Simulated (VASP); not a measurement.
Runs of VASP 6.6.1 on CsPbCl3. The structure is that of space group Pm-3m (No. 221), or close to it. The cells are those of the table. 

```tsv
cell	gap on the mesh (eV)	pressure (GPa)
a = 5.529 Å, 5 atoms	1.74	2.2
a = 5.679 Å, 5 atoms	2.10	-0.1
a = 5.491 Å, 5 atoms	1.63	2.9
a = 5.642 Å, 5 atoms	(a)	(b)
```

Alike in all rows: task single point; level PBE+D3(BJ); potentials or basis VASP PAW PBE potentials, release 64 (Cs_sv, Pb_d, Cl); no spin polarisation; k mesh 4 × 4 × 4; cutoff (eV) 500; smearing gaussian 0.01 eV.

**Question.** Estimate the missing entries.

**Answer.** (a) 2.02; (b) 0.4.

Caveats: three body term missing; spin-orbit coupling is left out, which moves the levels of the heavy elements.

A k mesh can miss the band edges, and the runs leave out spin-orbit coupling on Cs, Pb.

Run times: 4 timed runs behind this (PBE+D3(BJ) single point; inputs of 5 atoms) took 32 to 43 s of wall time each, on one MPI rank of Intel Xeon (Emerald Rapids) or Intel Xeon 8481C. The hosts were shared with other jobs, which can slow a run.
